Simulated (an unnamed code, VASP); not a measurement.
**AlFe in VASP and in the unnamed code**

```
Al Fe
1.0
     2.91000    0.00000    0.00000
     0.00000    2.91000    2.91000
     0.00000    0.00000    5.82000
Al Fe
2 2
Direct
  0.00000 0.00000 0.00000
  0.00000 0.00000 0.50000
  0.50000 0.50000 0.00000
  0.50000 0.50000 0.50000
```

Alike in both runs: task single point; functional PBE; k mesh 12 × 12 × 6; occupations gaussian, width 0.05 eV; collinear spin.

```csv
,VASP,unnamed code
version,VASP 6.6.1,unnamed code
potentials or method,"VASP PAW PBE potentials, release 64 (Al, Fe)","scalar-relativistic, plane waves, PAW"
plane-wave cutoff (eV),520,420
valence electrons in the cell,22,38
```

|  | VASP | unnamed code | unnamed code less VASP |
| --- | --- | --- | --- |
| gap on the k mesh at the Fermi level (eV) | none | none | - |
| pressure (GPa) | -4.8 | -4.8 | +0.02 |
| net moment per atom (μB) | 0.00 | 0.00 | 0.000 |
| size of the moment on the site where the two differ most (μB) | 0.99 | 0.98 | -0.004 |

Site moments also hang on the region over which each program counts them. A gap of «none» marks a metal or a gap that the smearing closes. The functional is the same, so the differences come from potentials, cutoffs and numerics. VASP's potentials hold 22 valence electrons a cell and the unnamed code's 38, so a difference there can come from the potentials and not from the codes. The unnamed code's warnings: look outside group.

Run times:

- unnamed code: 9.6 s of wall time on 4 threads of an AMD EPYC 9R45 (Zen 5), started by `dft run input.yaml --threads 4 --pin off --max-ram 9216MiB --backend cpu --events-out ev --progress --plain --runs-dir out`.

Each time is that of a single run on a shared host, so it is rough. A run may also have computed things that aren't shown. The unnamed code was a development build. These times show the scale of the cost.
